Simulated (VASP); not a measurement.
# VO2 (P4_2/mnm) in VASP: further runs

Runs on VO2. Level: r2SCAN. Tasks: single point.

Program: VASP 6.6.1. These are calculated values, not measurements. Logs are shortened: lines on timing, memory, paths and dates and some standing lists are left out, and cuts for length are marked.

## 1. The cell of the first run

The structure is tetragonal, space group P4_2/mnm (No. 136). The conventional cell has a = 4.555 Å, b = 4.555 Å, c = 2.853 Å, α = 90.00°, β = 90.00°, γ = 90.00°. Within 2.5 Å of V (site symmetry mmm) lie 6 O at 1.92 to 1.93 Å. O (site symmetry m2m) has 3 V at 1.92 to 1.93 Å and 1 O at 2.58 Å within 2.6 Å.

## 2. Single point, r2SCAN, collinear spin, antiferromagnetic start

The input, POSCAR:

```
VO2
1.0
    4.5546007500      0.0000000000      0.0000000000
    0.0000000000      4.5546007500      0.0000000000
    0.0000000000      0.0000000000      2.8528004700
V O
2 4
Direct
    0.0000000000      0.0000000000      0.0000000000
    0.5000000000      0.5000000000      0.5000000000
    0.3001000000      0.3001000000      0.0000000000
    0.1999000000      0.8001000000      0.5000000000
    0.6999000000      0.6999000000      0.0000000000
    0.8001000000      0.1999000000      0.5000000000
```

The input, INCAR.step1:

```
SYSTEM = VO2
PREC = Accurate
ENCUT = 660
ISMEAR = 0
SIGMA = 0.05
LREAL = .False.
LASPH = .True.
NELM = 200
ISPIN = 2
MAGMOM = 1 -1 0 0 0 0
LMAXMIX = 4
NBANDS = 38
GGA = PE
ALGO = Normal
EDIFF = 1E-5
LWAVE = .True.
LCHARG = .False.
GGA_COMPAT = .False.
```

The input, INCAR.step2:

```
SYSTEM = VO2
PREC = Accurate
ENCUT = 660
EDIFF = 1E-6
ISMEAR = 0
SIGMA = 0.05
LREAL = .False.
LASPH = .True.
NELM = 200
ALGO = Normal
ISIF = 2
LWAVE = .False.
LCHARG = .True.
ISPIN = 2
MAGMOM = 1 -1 0 0 0 0
LORBIT = 11
LMAXMIX = 4
METAGGA = R2SCAN
LMIXTAU = .True.
LELF = .True.
LVHAR = .True.
NBANDS = 38
ISTART = 1
GGA_COMPAT = .False.
```

The input, KPOINTS:

```
Automatic mesh
0
Gamma
  4 4 7
  0 0 0
```

Potentials or basis: VASP PAW PBE potentials, release 64 (V_sv, O).

The run is started by

```sh
cat potpaw_PBE.64/V_sv/POTCAR potpaw_PBE.64/O/POTCAR > POTCAR
cp INCAR.step1 INCAR
mpirun -np 1 vasp_std > vasp.out
cp INCAR.step2 INCAR
mpirun -np 1 vasp_std > vasp.out
```

OUTCAR:

```text
SYSTEM = VO2
   PREC = Accurate
   ENCUT = 660
   EDIFF = 1E-6
   ISMEAR = 0
   LREAL = .False.
   LASPH = .True.
   NELM = 200
   ISIF = 2
   ISPIN = 2
   LORBIT = 11
   METAGGA = R2SCAN
   ISTART = 1

 ion  position               nearest neighbor table
   1  0.000  0.000  0.000-   4 1.92   6 1.92   4 1.92   6 1.92   5 1.93   3 1.93
   2  0.500  0.500  0.500-   3 1.92   5 1.92   3 1.92   5 1.92   4 1.93   6 1.93
   3  0.300  0.300  0.000-   2 1.92   2 1.92   1 1.93
   4  0.200  0.800  0.500-   1 1.92   1 1.92   2 1.93
   5  0.700  0.700  0.000-   2 1.92   2 1.92   1 1.93
   6  0.800  0.200  0.500-   1 1.92   1 1.92   2 1.93

  LATTYP: Found a simple tetragonal cell.
 ALAT       =     4.5546007500
 C/A-ratio  =     0.6263557722

  Lattice vectors:

 A1 = (   4.5546007500,   0.0000000000,   0.0000000000)
 A2 = (   0.0000000000,   4.5546007500,   0.0000000000)
 A3 = (   0.0000000000,   0.0000000000,   2.8528004700)

Analysis of symmetry for initial positions (statically):
=====================================================================
 Subroutine PRICEL returns:
 Original cell was already a primitive cell.

 Routine SETGRP: Setting up the symmetry group for a
 simple tetragonal supercell.

 Subroutine GETGRP returns: Found 16 space group operations
 (whereof  8 operations were pure point group operations)
 out of a pool of 16 trial point group operations.

The static configuration has the point symmetry D_2h.
 The point group associated with its full space group is D_4h.

Analysis of symmetry for dynamics (positions and initial velocities):
=====================================================================
 Subroutine PRICEL returns:
 Original cell was already a primitive cell.

 Routine SETGRP: Setting up the symmetry group for a
 simple tetragonal supercell.

 Subroutine GETGRP returns: Found 16 space group operations
 (whereof  8 operations were pure point group operations)
 out of a pool of 16 trial point group operations.

The dynamic configuration has the point symmetry D_2h.
 The point group associated with its full space group is D_4h.

Analysis of structural, dynamic, and magnetic symmetry:
=====================================================================
 Subroutine PRICEL returns:
 Original cell was already a primitive cell.

 Routine SETGRP: Setting up the symmetry group for a
 simple tetragonal supercell.

 Subroutine GETGRP returns: Found 16 space group operations
 (whereof  8 operations were pure point group operations)
 out of a pool of 16 trial point group operations.

[... 146 lines left out ...]

 number of electron      49.9999988 magnetization      -0.0000000

 number of electron      49.9999988 magnetization       0.0000000

 Free energy of the ion-electron system (eV)
  ---------------------------------------------------
  ext. energy  EPLUGINS =         0.00000000
  ---------------------------------------------------
  free energy    TOTEN  =       -67.67541275 eV

  energy without entropy =      -67.66909152  energy(sigma->0) =      -67.67225214

 E-fermi :   6.1718     XC(G=0): -12.5550

 val. band max:        6.1694072763   @ k =   0.2500   0.2500   0.4286
 cond. band min:       6.1774010387   @ k =   0.0000   0.0000   0.1429
 fundamental gap:      0.0079937624
 Fermi energy:         6.1718378717

 spin component 1

 k-point     1 :       0.0000    0.0000    0.0000
  band No.  band energies     occupation
      1     -62.6376      1.00000
      2     -61.6097      1.00000
      3     -35.3255      1.00000
      4     -35.2793      1.00000
      5     -35.2615      1.00000
      6     -34.5206      1.00000
[... 949 lines left out ...]
     36      17.4778      0.00000
     37      19.4541      0.00000
 Fermi energy:         6.1718378717

 spin component 2

 k-point     1 :       0.0000    0.0000    0.0000
  band No.  band energies     occupation
      1     -62.6376      1.00000
      2     -61.6097      1.00000
      3     -35.3255      1.00000
      4     -35.2793      1.00000
      5     -35.2615      1.00000
      6     -34.5206      1.00000
[... 949 lines left out ...]
     36      17.4778      0.00000
     37      19.4541      0.00000
 [bands above 37 left out]

------------------------ aborting loop because EDIFF is reached ----------------------------------------

  FORCE on cell =-STRESS in cart. coord.  units (eV):
  Direction    XX          YY          ZZ          XY          YZ          ZX
  --------------------------------------------------------------------------------------
  -------------------------------------------------------------------------------------
  Total       -0.9379843     -0.9379843     -2.1859045      0.0000000      0.0000000      0.0000000
  in kB      -25.3941756    -25.3941756    -59.1792877      0.0000000      0.0000000      0.0000000
  external PRESSURE =     -36.6558796 kB  Pullay stress =       0.0000000 kB

 VOLUME and BASIS-vectors are now :
 -----------------------------------------------------------------------------
  energy-cutoff  :      660.00
  volume of cell :       59.18
      direct lattice vectors                 reciprocal lattice vectors
     4.554600750  0.000000000  0.000000000     0.219558213  0.000000000  0.000000000
     0.000000000  4.554600750  0.000000000     0.000000000  0.219558213  0.000000000
     0.000000000  0.000000000  2.852800470     0.000000000  0.000000000  0.350532752

 POSITION                                       TOTAL-FORCE (eV/Angst)
 -----------------------------------------------------------------------------------
      0.00000      0.00000      0.00000         0.000000     -0.000000     -0.000000
      2.27730      2.27730      1.42640         0.000000     -0.000000     -0.000000
      1.36684      1.36684      0.00000         0.041107      0.041107     -0.000000
      0.91046      3.64414      1.42640        -0.041107      0.041107     -0.000000
      3.18777      3.18777      0.00000        -0.041107     -0.041107      0.000000
      3.64414      0.91046      1.42640         0.041107     -0.041107      0.000000
 -----------------------------------------------------------------------------------
    total drift:                                0.000000     -0.000000     -0.000000

  FREE ENERGIE OF THE ION-ELECTRON SYSTEM (eV)
  ---------------------------------------------------
  free  energy   TOTEN  =       -67.6754127544 eV

  energy  without entropy=      -67.6690915211  energy(sigma->0) =      -67.67225214

 total charge

# of ion       s       p       d       tot
------------------------------------------
    1        2.275   6.333   2.843  11.451
    2        2.275   6.333   2.843  11.451
    3        1.573   3.509   0.000   5.082
    4        1.573   3.509   0.000   5.082
    5        1.573   3.509   0.000   5.082
    6        1.573   3.509   0.000   5.082
--------------------------------------------------
tot         10.843  26.702   5.685  43.231

 magnetization (x)

# of ion       s       p       d       tot
------------------------------------------
    1        0.007   0.005   0.739   0.751
    2       -0.007  -0.005  -0.739  -0.751
    3       -0.000   0.002   0.000   0.002
    4        0.000  -0.002   0.000  -0.002
    5       -0.000   0.002   0.000   0.002
    6        0.000  -0.002   0.000  -0.002
--------------------------------------------------
tot          0.000   0.000   0.000   0.000
```

OUTCAR.step1:

```text
SYSTEM = VO2
   PREC = Accurate
   ENCUT = 660
   ISMEAR = 0
   LREAL = .False.
   LASPH = .True.
   NELM = 200
[... 2180 lines left out ...]
      0.91046      3.64414      1.42640        -0.052157      0.052157     -0.000000
      3.18777      3.18777      0.00000        -0.052157     -0.052157      0.000000
      3.64414      0.91046      1.42640         0.052157     -0.052157      0.000000
 -----------------------------------------------------------------------------------
    total drift:                                0.000000     -0.000000     -0.000000

  FREE ENERGIE OF THE ION-ELECTRON SYSTEM (eV)
  ---------------------------------------------------
  free  energy   TOTEN  =       -51.7855717432 eV

  energy  without entropy=      -51.7800784829  energy(sigma->0) =      -51.78282511
```

Wall time 8.3 min (1 thread of AMD EPYC 7R43 (Zen 3), shared host); peak memory 0.27 GiB.

Results:

```yaml
Free_energy: -67.6754 eV
Pressure: -3.7 GPa
Largest_force: 0.058 eV/Å
Band_gap_on_the_k_mesh: zero (filled and empty bands overlap)
Net_moment: 0.00 μB per cell
Site_moments: V +0.75, -0.75; O +0.00, -0.00 (each value once) μB
Valence_electrons_inside_the_program's_atomic_spheres: V 11.45; O 5.08
```

Forces on the atoms (eV/Å):
```
V    0.000  0.000  0.000
V    0.000  0.000  0.000
O    0.041  0.041  0.000
O   -0.041  0.041  0.000
O   -0.041 -0.041  0.000
O    0.041 -0.041  0.000
```

Caveat: the cell stands under tension; the PAW data sets were made with another functional, which shifts forces and pressure a little; semilocal functionals often make such compounds metallic where correlation or magnetic order opens a gap, which also shifts bond lengths.

## 3. Single point, r2SCAN, collinear spin, antiferromagnetic start

POSCAR is that of step 2.

The input, INCAR.step1:

```
PREC = Accurate
ENCUT = 660
ISMEAR = 0
SIGMA = 0.05
LREAL = False
LASPH = True
NELM = 200
ISPIN = 2
MAGMOM = 0.71 -0.71 0.04 -0.04 0.04 -0.04
LMAXMIX = 4
NBANDS = 38
GGA = PE
ALGO = Normal
EDIFF = 1E-5
LWAVE = True
LCHARG = False
GGA_COMPAT = False
```

The input, INCAR.step2:

```
PREC = Accurate
ENCUT = 660
EDIFF = 1E-6
ISMEAR = 0
SIGMA = 0.05
LREAL = False
LASPH = True
NELM = 200
ALGO = Normal
ISIF = 2
LWAVE = False
LCHARG = False
ISPIN = 2
MAGMOM = 0.71 -0.71 0.04 -0.04 0.04 -0.04
LORBIT = 11
LMAXMIX = 4
METAGGA = R2SCAN
LMIXTAU = True
NBANDS = 38
ISTART = 1
GGA_COMPAT = False
```

The input, KPOINTS:

```
regular mesh
0
Gamma
  4 4 7
```

Potentials or basis: VASP PAW PBE potentials, release 64 (V_sv, O).

The run is started by

```sh
cat potpaw_PBE.64/V_sv/POTCAR potpaw_PBE.64/O/POTCAR > POTCAR
cp INCAR.step1 INCAR
mpirun -np 1 vasp_std > vasp.out
cp INCAR.step2 INCAR
mpirun -np 1 vasp_std > vasp.out
```

OUTCAR:

```text
PREC = Accurate
   ENCUT = 660
   EDIFF = 1E-6
   ISMEAR = 0
   LREAL = False
   LASPH = True
   NELM = 200
   ISIF = 2
   ISPIN = 2
   LORBIT = 11
   METAGGA = R2SCAN
   ISTART = 1

 ion  position               nearest neighbor table
   1  0.000  0.000  0.000-   4 1.92   6 1.92   4 1.92   6 1.92   5 1.93   3 1.93
   2  0.500  0.500  0.500-   3 1.92   5 1.92   3 1.92   5 1.92   4 1.93   6 1.93
   3  0.300  0.300  0.000-   2 1.92   2 1.92   1 1.93
   4  0.200  0.800  0.500-   1 1.92   1 1.92   2 1.93
   5  0.700  0.700  0.000-   2 1.92   2 1.92   1 1.93
   6  0.800  0.200  0.500-   1 1.92   1 1.92   2 1.93

  LATTYP: Found a simple tetragonal cell.
 ALAT       =     4.5546007500
 C/A-ratio  =     0.6263557722

  Lattice vectors:

 A1 = (   4.5546007500,   0.0000000000,   0.0000000000)
[... 2158 lines left out ...]
      0.00000      0.00000      0.00000        -0.000000      0.000000     -0.000000
      2.27730      2.27730      1.42640        -0.000000      0.000000     -0.000000
      1.36684      1.36684      0.00000         0.041104      0.041104      0.000000
      0.91046      3.64414      1.42640        -0.041104      0.041104     -0.000000
      3.18777      3.18777      0.00000        -0.041104     -0.041104     -0.000000
      3.64414      0.91046      1.42640         0.041104     -0.041104     -0.000000
 -----------------------------------------------------------------------------------
    total drift:                                0.000000     -0.000000     -0.000000

  FREE ENERGIE OF THE ION-ELECTRON SYSTEM (eV)
  ---------------------------------------------------
  free  energy   TOTEN  =       -67.6754127548 eV

  energy  without entropy=      -67.6690914941  energy(sigma->0) =      -67.67225212

 total charge

# of ion       s       p       d       tot
------------------------------------------
    1        2.275   6.333   2.843  11.451
    2        2.275   6.333   2.843  11.451
    3        1.573   3.509   0.000   5.082
    4        1.573   3.509   0.000   5.082
    5        1.573   3.509   0.000   5.082
    6        1.573   3.509   0.000   5.082
--------------------------------------------------
tot         10.843  26.702   5.685  43.231

 magnetization (x)

# of ion       s       p       d       tot
------------------------------------------
    1        0.007   0.005   0.739   0.751
    2       -0.007  -0.005  -0.739  -0.751
    3       -0.000   0.002   0.000   0.002
    4        0.000  -0.002   0.000  -0.002
    5       -0.000   0.002   0.000   0.002
    6        0.000  -0.002   0.000  -0.002
--------------------------------------------------
tot          0.000   0.000  -0.000  -0.000
```

OSZICAR.step1:

```text
N       E                     dE             d eps       ncg     rms          rms(c)
DAV:   1     0.694941358064E+03    0.69494E+03   -0.30976E+04  3648   0.172E+03
DAV:   2    -0.122651550366E+02   -0.70721E+03   -0.65761E+03  3840   0.503E+02
DAV:   3    -0.680175658314E+02   -0.55752E+02   -0.54859E+02  4152   0.152E+02
DAV:   4    -0.688034666985E+02   -0.78590E+00   -0.78476E+00  4062   0.191E+01
DAV:   5    -0.688098625077E+02   -0.63958E-02   -0.63949E-02  4014   0.183E+00    0.482E+01
DAV:   6    -0.562491836617E+02    0.12561E+02   -0.58930E+01  4222   0.738E+01    0.249E+01
DAV:   7    -0.541891107924E+02    0.20601E+01   -0.33052E+01  3702   0.631E+01    0.227E+01
DAV:   8    -0.519877991627E+02    0.22013E+01   -0.31118E+00  3904   0.177E+01    0.618E+00
DAV:   9    -0.517820150751E+02    0.20578E+00   -0.41601E-01  4346   0.646E+00    0.140E+00
DAV:  10    -0.517849705526E+02   -0.29555E-02   -0.86701E-02  3966   0.223E+00    0.117E+00
DAV:  11    -0.517878599675E+02   -0.28894E-02   -0.63077E-03  3996   0.533E-01    0.442E-01
DAV:  12    -0.517858599029E+02    0.20001E-02   -0.31755E-03  4132   0.516E-01    0.204E-01
DAV:  13    -0.517856187034E+02    0.24120E-03   -0.65933E-04  4040   0.240E-01    0.980E-02
DAV:  14    -0.517855840092E+02    0.34694E-04   -0.12281E-04  4026   0.707E-02    0.524E-02
DAV:  15    -0.517855718104E+02    0.12199E-04   -0.32538E-05  3182   0.317E-02    0.177E-02
DAV:  16    -0.517855688733E+02    0.29371E-05   -0.18515E-06  2028   0.145E-02
   1 F= -.51785569E+02 E0= -.51782825E+02  d E =-.548740E-02  mag=     0.0000
```

Run time: 9.4 min. Hardware: 1 thread of AMD EPYC 7R43 (Zen 3), shared host; peak memory 0.27 GiB.

Results:

| Property | Result |
| --- | --- |
| Free energy | -67.6754 eV |
| Pressure | -3.7 GPa |
| Largest force | 0.058 eV/Å |
| Band gap on the k mesh | zero (filled and empty bands overlap) |
| Net moment | 0.00 μB per cell |
| Site moments | V +0.75, -0.75; O +0.00, -0.00 (each value once) μB |
| Valence electrons inside the program's atomic spheres | V 11.45; O 5.08 |

Forces on the atoms (eV/Å):
```
V    0.000  0.000  0.000
V    0.000  0.000  0.000
O    0.041  0.041  0.000
O   -0.041  0.041  0.000
O   -0.041 -0.041  0.000
O    0.041 -0.041  0.000
```

Caveat: the cell stands under tension; the PAW data sets were made with another functional, which shifts forces and pressure a little; semilocal functionals often make such compounds metallic where correlation or magnetic order opens a gap, which also shifts bond lengths. With open d or f shells a metallic result of r2SCAN can be an artefact of self-interaction; +U or a hybrid may open a gap.
